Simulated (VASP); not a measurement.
In3TeMo3, 7 atoms in the cell. Symmetry: Pm-3m, No. 221, cubic system. Conventional cell: a = 5.619 Å, b = 5.619 Å, c = 5.619 Å, α = 90.00°, β = 90.00°, γ = 90.00°. Within 3.7 Å of In (site symmetry 4/mmm) lie 2 Te at 2.81 Å and 4 Mo at 2.81 Å. Te (site symmetry m-3m) has 6 In at 2.81 Å within 3.7 Å. Within 3.7 Å of Mo (site symmetry 4/mmm) lie 4 In at 2.81 Å. The cell was generated, and may not be a known phase.

```yaml
Program: VASP 6.6.1
Task: single point
Functional: PBE
Potentials_or_basis: VASP PAW PBE potentials, release 64 (In_d, Te, Mo_sv)
Cutoff: 500 eV
k_mesh: 3 × 3 × 3
Occupations: gaussian, width 0.2 eV
Spin: no spin polarisation
Dipole_correction: no
Further_INCAR_settings: ALGO = Normal; EDIFF = 1e-06; NBANDS = 52
```

Potentials or basis: VASP PAW PBE potentials, release 64 (In_d, Te, Mo_sv).

The run is started by

```bash
$ cat potpaw_PBE.64/In_d/POTCAR potpaw_PBE.64/Te/POTCAR potpaw_PBE.64/Mo_sv/POTCAR > POTCAR
$ mpirun -np 1 vasp_std > vasp.out
```

Hardware: 1 thread of Intel Xeon 8259CL, with other jobs on the host.

How long does it take, and how much memory?

It took 67 s on 1 thread of Intel Xeon 8259CL, with other jobs on the host, peak memory 0.26 GiB. Counts: scf iterations 15, k points 4.
